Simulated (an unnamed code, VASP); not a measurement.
# One calculation of Pt, two programs

Contents of INCAR:

```
PREC = Accurate ; ENCUT = 520
EDIFF = 1E-6 ; ISMEAR = 0
SIGMA = 0.15 ; LREAL = False
LASPH = True ; NELM = 100
ALGO = Fast ; ISIF = 2
LWAVE = False ; LCHARG = False
GGA = CA ; NBANDS = 28
```

Contents of KPOINTS:

```
Automatic mesh
0
Gamma
  18 18 6
```

Contents of POSCAR:

```
Pt
1.0
    2.7082945870      0.0000000000      0.0000000000
   -1.3541472935      2.3454519133      0.0000000000
    0.0000000000      0.0000000000      9.3530207388
Pt
4
Direct
    0.6530090339      0.3444186171      0.3750000000
    0.6530090339      0.3444186171      0.8750000000
    0.3469909661      0.6555813829      0.1250000000
    0.3469909661      0.6555813829      0.6250000000
```

Input for the unnamed code:

```yaml
crystal:
  lattice:
    - [2.708294587, 0.0, 0.0]
    - [-1.3541472935, 2.3454519133, 0.0]
    - [0.0, 0.0, 9.3530207388]
  atoms:
    - { symbol: Pt, position: [0.6530090339, 0.3444186171, 0.375] }
    - { symbol: Pt, position: [0.6530090339, 0.3444186171, 0.875] }
    - { symbol: Pt, position: [0.3469909661, 0.6555813829, 0.125] }
    - { symbol: Pt, position: [0.3469909661, 0.6555813829, 0.625] }
basis:
  ecutwfc: 420
kpoints:
  mp_grid: { grid: [18, 18, 6] }
hamiltonian:
  xc: lda
  pseudopotentials: { kind: paw, paw: { folder: soft_1 } }
scf:
  occupations: { method: gaussian, width: 0.15 }
output:
  forces: true
  stress: true
  eigenvalues: true
  write_density: true
  write_potential: true
  elf: true
  volumetric_format: npy
```

Change from the starting cell: mode 1 frozen in at -0.052 Å and mode 2 at +0.026 Å (largest displacements).

Alike in both runs: task single point; functional LDA; k mesh 18 × 18 × 6; occupations gaussian, width 0.15 eV; no spin polarisation.

```csv
,VASP,unnamed code
version,VASP 6.6.1,unnamed code
potentials or method,"VASP PAW LDA potentials, release 64 (Pt), cutoff 520 eV","scalar-relativistic, plane waves, PAW"
valence electrons in the cell,40,72
```

VASP gave:

```
gap on the k mesh at the Fermi level (eV)                     : none
pressure (GPa)                                                : 1.1
traceless stress, the component that is largest in VASP (GPa) : -0.59
rms of the force components (eV/Å)                            : 0.025
```

Problem. Estimate the unnamed code's values.

Solution. gap on the k mesh at the Fermi level (eV): none; pressure (GPa): 0.3; traceless stress, the component that is largest in VASP (GPa): -0.56; rms of the force components (eV/Å): 0.023.

LDA's correlation is that of Perdew and Zunger in VASP and of Perdew and Wang (1992) in the unnamed code. Atom by atom the forces differ by 0.002 eV/Å (rms over components). A gap of «none» marks a metal or a gap that the smearing closes. VASP's potentials hold 40 valence electrons a cell and the unnamed code's 72, so a difference there can come from the potentials and not from the codes.

Neither program's run includes spin-orbit coupling.

Cost of the runs:

|  | unnamed code | VASP |
| --- | --- | --- |
| wall time | 28 s | not given |
| run on | 4 threads | 1 core |
| processor | Arm Neoverse V1 | Intel Xeon 6975P-C (Granite Rapids) |
| launch command | `dft run input.yaml --threads 4 --pin off --max-ram 8192MiB --backend cpu --events-out ev --progress --plain --runs-dir out` | `mpirun -np 1 vasp_std > vasp.out` |

Each run was timed once on a shared host, so it is rough. A run may also have computed things that aren't shown. The unnamed code was a development build.
